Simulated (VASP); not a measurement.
# Si (a cell with a defect) in VASP: notebook

The runs below take Si (a cell with a defect) through single point, with PBE+D3(BJ).

Program: VASP 6.6.1. These are calculated values, not measurements. Logs are shortened: lines on timing, memory, paths and dates and some standing lists are left out, and cuts for length are marked.

## Step 1: The cell of the first run

The cell holds a defect, 17 atoms: a = 7.679 Å, b = 7.679 Å, c = 7.679 Å, α = 60.00°, β = 60.00°, γ = 60.00°.

## Step 2: Single point, PBE+D3(BJ)

Contents of INCAR:

```
ALGO = Normal
EDIFF = 1E-6
ENCUT = 400
GGA = PE
GGA_COMPAT = False
ISIF = 2
ISMEAR = -1
IVDW = 12
LASPH = True
LCHARG = False
LREAL = False
LWAVE = False
NBANDS = 48
NELM = 120
PREC = Accurate
SIGMA = 0.02
```

Contents of KPOINTS:

```
k-points
0
Gamma
  2 2 2
```

Contents of POSCAR:

```
Si
1.0
    0.0000000000      5.4300000000      5.4300000000
    5.4300000000      0.0000000000      5.4300000000
    5.4300000000      5.4300000000      0.0000000000
Si
17
Direct
   -0.0386924494     -0.0358747698     -0.0326887661
    0.0077624309      0.2631767956      0.0474493554
    0.0034530387     -0.1838213628      0.6256629834
    0.1101104972      0.0925414365      0.5729465930
   -0.1680847145      0.6574953959      0.0254143646
    0.1507918969      0.4523756906      0.1450276243
   -0.0265930018      0.4667403315      0.4803314917
    0.1315009208      0.4406353591      0.6650736648
    0.3833885820      0.0856353591      0.0639594843
    0.6163075506      0.1173020258      0.2101381215
    0.4963075506     -0.0542817680      0.5529742173
    0.6281399632      0.0228729282      0.6884714549
    0.4939134438      0.5135635359      0.0088305709
    0.4770165746      0.6754143646      0.2186556169
    0.4913535912      0.3910589319      0.5565285451
    0.5744567219      0.6025782689      0.6355616943
    0.1083241252      0.8987476980      0.2256169429
```

Potentials or basis: VASP PAW PBE potentials, release 64 (Si).

On the command line:

```bash
$ cat potpaw_PBE.64/Si/POTCAR > POTCAR
$ mpirun -np 1 vasp_std > vasp.out
```

OUTCAR:

```text
EDIFF = 1E-6
   ENCUT = 400
   GGA = PE
   ISIF = 2
   ISMEAR = -1
   IVDW = 12
   LASPH = True
   LREAL = False
   NELM = 120
   PREC = Accurate
 IVDW          = 12

 ion  position               nearest neighbor table
   1  0.961  0.964  0.967-  10 2.45   4 2.48  17 2.48   5 2.75   2 2.87
   2  0.008  0.263  0.047-  17 2.32   8 2.43   9 2.54   5 2.58   6 2.72   1 2.87
   3  0.003  0.816  0.626-  12 2.42   4 2.43   8 2.44   5 2.54  17 2.56
   4  0.110  0.093  0.573-   7 2.36   3 2.43   1 2.48  11 2.54   6 3.05
   5  0.832  0.657  0.025-  14 2.33   6 2.50   3 2.54   2 2.58   1 2.75  12 3.07
   6  0.151  0.452  0.145-   7 2.26  13 2.50   5 2.50   9 2.67   2 2.72   4 3.05
   7  0.973  0.467  0.480-   8 2.17   6 2.26   4 2.36  16 2.51
   8  0.132  0.441  0.665-   7 2.17  15 2.33   2 2.43   3 2.44
   9  0.383  0.086  0.064-   2 2.54  17 2.59  14 2.59   6 2.67  12 2.67  10 2.69
  10  0.616  0.117  0.210-  11 2.20   1 2.45  13 2.53   9 2.69
  11  0.496  0.946  0.553-  12 2.17  16 2.20  10 2.20   4 2.54
  12  0.628  0.023  0.688-  11 2.17  15 2.31   3 2.42   9 2.67   5 3.07
  13  0.494  0.514  0.009-  16 2.40  14 2.41   6 2.50  10 2.53
  14  0.477  0.675  0.219-   5 2.33  13 2.41  15 2.43  17 2.46   9 2.59
  15  0.491  0.391  0.557-  12 2.31   8 2.33  16 2.41  14 2.43
  16  0.574  0.603  0.636-  11 2.20  13 2.40  15 2.41   7 2.51
  17  0.108  0.899  0.226-   2 2.32  14 2.46   1 2.48   3 2.56   9 2.59

  LATTYP: Found a face centered cubic cell.
 ALAT       =    10.8600000000

  Lattice vectors:

 A1 = (   0.0000000000,   5.4300000000,   5.4300000000)
 A2 = (   5.4300000000,   0.0000000000,   5.4300000000)
 A3 = (   5.4300000000,   5.4300000000,   0.0000000000)

Analysis of symmetry for initial positions (statically):
=====================================================================
 Subroutine PRICEL returns:
 Original cell was already a primitive cell.

 Routine SETGRP: Setting up the symmetry group for a
 face centered cubic supercell.

 Subroutine GETGRP returns: Found  1 space group operations
 (whereof  1 operations were pure point group operations)
 out of a pool of 48 trial point group operations.

The static configuration has the point symmetry C_1 .

Analysis of symmetry for dynamics (positions and initial velocities):
=====================================================================
 Subroutine PRICEL returns:
 Original cell was already a primitive cell.

 Routine SETGRP: Setting up the symmetry group for a
 face centered cubic supercell.

 Subroutine GETGRP returns: Found  1 space group operations
 (whereof  1 operations were pure point group operations)
 out of a pool of 48 trial point group operations.

[... 120 lines left out ...]
   ISYM   =      2    0-nonsym 1-usesym 2-fastsym
   POTIM  = 0.5000    time-step for ionic-motion
   TEBEG  =    0.0;   TEEND  =   0.0 temperature during run
   PSTRESS=    0.0 pullay stress
   NELECT =      68.0000    total number of electrons
   NUPDOWN=      -1.0000    fix difference up-down
   EMIN   =  10.00;   EMAX   =-10.00  energy-range for DOS
   EFERMI =   0.00;   METHOD = LEGACY
   ISMEAR =    -1;   SIGMA  =   0.02  broadening in eV -4-tet -1-fermi 0-gaus
   EFERMI_NEDOS =   21; number of points for ismear=-14 and -15
   IALGO  =     38    algorithm
   IMIX   =      4    mixing-type and parameters
     AMIX     =   0.40;   BMIX     =  1.00
     AMIX_MAG =   1.60;   BMIX_MAG =  1.00
  volume/ion in A,a.u.               =      18.84       127.11
  Fermi-wavevector in a.u.,A,eV,Ry     =   0.976715  1.845724 12.979587  0.953973
  Thomas-Fermi vector in A             =   2.107356
   LORBIT       =      0    0 simple, 1 ext, 2 COOP (PROOUT), +10 PAW based schemes
   GGA     = PE    functional components
   LHFCALC =     F    Hartree Fock is set to
   AEXX    =    0.0000 exact exchange contribution
   IVDW    =    12    specifies the selected vdW correction
   LEPSILON=     F    determine dielectric tensor
   LRPA    =     F    only Hartree local field effects (RPA)
 non-spin polarized calculation
  energy-cutoff  :      400.00
  volume of cell :      320.21
 maximum number of plane-waves:      5817
   NGX = 25   NGY = 25   NGZ = 25

 number of electron      67.9999998 magnetization

 Free energy of the ion-electron system (eV)
  ---------------------------------------------------
  ext. energy  EPLUGINS =         0.00000000
  ---------------------------------------------------
  free energy    TOTEN  =       -83.96361621 eV

  energy without entropy =      -83.95316566  energy(sigma->0) =      -83.95839094

 E-fermi :   6.7519     XC(G=0):  -9.8216

 val. band max:        6.7465579270   @ k =   0.0000   0.0000   0.0000
 cond. band min:       6.7583361713   @ k =   0.5000   0.5000   0.0000
 fundamental gap:      0.0117782443
 Fermi energy:         6.7518628305

 k-point     1 :       0.0000    0.0000    0.0000
  band No.  band energies     occupation
      1      -5.9341      2.00000
      2      -3.7967      2.00000
      3      -3.4394      2.00000
      4      -3.1431      2.00000
      5      -2.9928      2.00000
      6      -2.5305      2.00000
[... 381 lines left out ...]
     45       9.9207      0.00000
     46      10.1889      0.00000
 [bands above 46 left out]

------------------------ aborting loop because EDIFF is reached ----------------------------------------

 Edisp (eV)   -5.64357

 E8    (eV) :    -2.3277

  FORCE on cell =-STRESS in cart. coord.  units (eV):
  Direction    XX          YY          ZZ          XY          YZ          ZX
  --------------------------------------------------------------------------------------
  -------------------------------------------------------------------------------------
  Total      -4.69863    -2.06147    -4.35583     2.61684    -1.53673     2.03137
  in kB     -23.51000   -10.31472   -21.79477    13.09357    -7.68913    10.16413
  external pressure =      -18.54 kB  Pullay stress =        0.00 kB

 VOLUME and BASIS-vectors are now :
 -----------------------------------------------------------------------------
  energy-cutoff  :      400.00
  volume of cell :      320.21
      direct lattice vectors                 reciprocal lattice vectors
     0.000000000  5.430000000  5.430000000    -0.092081031  0.092081031  0.092081031
     5.430000000  0.000000000  5.430000000     0.092081031 -0.092081031  0.092081031
     5.430000000  5.430000000  0.000000000     0.092081031  0.092081031 -0.092081031

 POSITION                                       TOTAL-FORCE (eV/Angst)
 -----------------------------------------------------------------------------------
     10.48770     10.47240     10.45510         0.503834      0.723166     -0.564259
      1.68670      0.29980      1.47120         0.261416     -0.544190      0.354954
      7.82920      3.41610      4.45060         0.093110     -0.847727     -0.104912
      3.61360      3.70900      1.10040        -0.115078      1.520741     -0.415839
      3.70820      4.65530      8.08750        -0.366460      0.763935      1.219092
      3.24390      1.60630      3.27520        -0.633378     -0.607104      0.966673
[... 9 lines left out ...]
      6.72310      6.57040      6.39130        -1.554683      1.938289     -0.883895
      6.10530      1.81330      5.46840        -0.055106     -0.178706     -0.695317
 -----------------------------------------------------------------------------------
    total drift:                                0.000140      0.000025     -0.000020

  FREE ENERGIE OF THE ION-ELECTRON SYSTEM (eV)
  ---------------------------------------------------
  free  energy   TOTEN  =       -89.6071835291 eV

  energy  without entropy=      -89.5967329741  energy(sigma->0) =      -89.60195825
```

It took 2.4 min on 1 thread of Intel Xeon 8481C, shared host; peak memory 0.34 GiB.

What came out:

```yaml
Free_energy: -89.6072 eV
Pressure: -1.9 GPa
Largest_force: 3.545 eV/Å
Band_gap_on_the_k_mesh: zero (bands 34 and 35 overlap by 0.17 eV)
Dispersion_energy_per_atom: -0.332 eV
```

Forces on the atoms (eV/Å):
```
Si   0.504  0.723 -0.564
Si   0.261 -0.544  0.355
Si   0.093 -0.848 -0.105
Si  -0.115  1.521 -0.416
Si  -0.366  0.764  1.219
Si  -0.633 -0.607  0.967
Si   0.180 -1.625 -1.383
Si   1.228  1.907  0.525
Si  -0.088  0.277  0.396
Si  -1.747 -2.201  2.161
Si   0.976 -2.328 -1.641
Si   1.482  1.905  0.830
Si  -0.158  0.398 -1.279
Si  -0.447 -0.272 -0.301
Si   0.441 -0.829  0.814
Si  -1.555  1.938 -0.884
Si  -0.055 -0.179 -0.695
```

Levels at points of the mesh, in eV from the Fermi level:
```tsv
k point	band 31	band 32	band 33	band 34	band 35	band 36	band 37	band 38
(0.00, 0.00, 0.00)	-0.85	-0.73	-0.62	-0.33	-0.08	-0.01	0.09	0.30
(0.50, 0.00, 0.00)	-1.11	-0.89	-0.82	-0.34	0.14	0.28	0.51	0.70
(0.00, 0.50, 0.00)	-1.00	-0.75	-0.64	-0.34	0.11	0.52	0.78	1.17
(0.00, 0.00, 0.50)	-1.41	-0.74	-0.58	-0.19	0.05	0.34	0.47	0.82
(0.50, 0.50, 0.50)	-1.01	-0.78	-0.69	-0.31	0.38	0.49	0.79	0.88
(0.50, 0.50, 0.00)	-1.16	-1.07	-0.35	0.01	0.30	0.60	0.86	1.19
(0.00, 0.50, 0.50)	-1.28	-1.17	-0.75	-0.05	0.35	0.64	0.91	1.24
(0.50, 0.00, 0.50)	-1.46	-1.01	-0.23	0.09	0.25	0.57	0.61	1.18
```

Caveat: the k points lie up to 0.50 Å⁻¹ apart; the atoms stand as in a frame of molecular dynamics.

## Step 3: Single point, PBE+D3(BJ)

Contents of INCAR:

```
PREC = Accurate ; ENCUT = 400
EDIFF = 1E-6 ; ISMEAR = -1
SIGMA = 0.02 ; LREAL = False
LASPH = True ; NELM = 120
ALGO = Normal ; ISIF = 2
LWAVE = False ; LCHARG = False
GGA = PE ; IVDW = 12
NBANDS = 48 ; GGA_COMPAT = False
```

Contents of KPOINTS:

```
regular mesh
0
Gamma
  2 2 2
```

Contents of POSCAR:

```
Si
1.0
    0.0000000000      5.4300000000      5.4300000000
    5.4300000000      0.0000000000      5.4300000000
    5.4300000000      5.4300000000      0.0000000000
Si
17
Direct
   -0.1153683241     -0.2091988950      0.0814088398
    0.0297329650      0.3333609576      0.0126427256
    0.0302025783     -0.1505709024      0.5094106814
    0.1106998158     -0.0511233886      0.7279558011
   -0.2198250460      0.6832320442     -0.0933425414
    0.1221639042      0.4377808471      0.1967127072
   -0.0308563536      0.3122007366      0.6115561694
    0.1492633517      0.4725046041      0.6437200737
    0.4063259669      0.1049447514     -0.0133057090
    0.5952854512      0.1007366483      0.1620626151
    0.4669981584     -0.0608103131      0.5657090239
    0.6415101289      0.1269060773      0.5993186004
    0.4664640884      0.4837016575     -0.0060957643
    0.3531860037      0.7618600368      0.1385819521
    0.4746224678      0.5388213628      0.4455432781
    0.6278453039      0.5484162063      0.6243646409
   -0.0061510129      0.9719521179      0.1878453039
```

Potentials or basis: VASP PAW PBE potentials, release 64 (Si).

On the command line:

```bash
$ cat potpaw_PBE.64/Si/POTCAR > POTCAR
$ mpirun -np 1 vasp_std > vasp.out
```

It took 89 s on 1 thread of Intel Xeon 8481C, shared host; peak memory 0.35 GiB.

It converged, with:

| Item | Value |
| --- | --- |
| Free energy | -90.4972 eV |
| Pressure | -3.2 GPa |
| Largest force | 2.197 eV/Å |
| Band gap on the k mesh | zero (bands 34 and 35 overlap by 0.21 eV) |
| Dispersion energy per atom | -0.333 eV |

Forces in eV/Å, atoms in the order of the input:
```
Si  -0.427 -0.025  0.529
Si   0.068  1.006 -0.614
Si   1.615  0.994 -0.394
Si  -0.682 -0.367 -0.751
Si   0.404 -0.842 -0.142
Si   0.378  0.139 -0.357
Si  -0.627 -0.754  1.966
Si  -0.252 -0.151 -0.437
Si  -0.752  0.276  0.243
Si   0.720  0.082 -0.898
Si  -0.771  0.427  1.205
Si   0.179 -0.364 -1.046
Si   0.394  0.464 -0.489
Si  -0.763  0.713  0.968
Si  -1.331 -0.588 -0.973
Si   1.674  0.055  0.707
Si   0.173 -1.064  0.482
```

Stress tensor (GPa, compression positive):
```
-2.00 -1.09  0.08
-1.09 -1.95  1.85
 0.08  1.85 -5.54
```

Levels at points of the mesh, in eV from the Fermi level:
```csv
k point,band 30,band 31,band 32,band 33,band 34,band 35,band 36,band 37,band 38,band 39
"(0.00, 0.00, 0.00)",-0.98,-0.83,-0.68,-0.46,-0.27,0.11,0.26,0.32,0.72,0.78
"(0.50, 0.00, 0.00)",-1.26,-1.12,-0.83,-0.26,-0.23,0.19,0.58,0.81,1.21,1.40
"(0.00, 0.50, 0.00)",-1.27,-1.07,-0.86,-0.60,-0.13,0.27,0.78,1.04,1.06,1.21
"(0.00, 0.00, 0.50)",-1.34,-1.26,-1.07,-0.49,-0.39,-0.11,0.29,0.59,0.91,1.21
"(0.50, 0.50, 0.50)",-1.35,-1.26,-1.05,-0.66,-0.57,0.39,0.54,0.81,1.07,1.44
"(0.50, 0.50, 0.00)",-1.31,-1.11,-0.85,-0.70,-0.19,0.16,0.51,0.81,1.09,1.34
"(0.00, 0.50, 0.50)",-1.31,-1.20,-0.99,-0.36,0.10,0.49,0.74,1.13,1.28,1.68
"(0.50, 0.00, 0.50)",-1.29,-1.19,-0.92,-0.42,-0.11,0.58,0.68,1.17,1.29,1.55
```

Caveat: the k points lie up to 0.50 Å⁻¹ apart; the atoms stand as in a frame of molecular dynamics.

The gap in the log of VASP goes by the Fermi energy; the results here count the filled bands.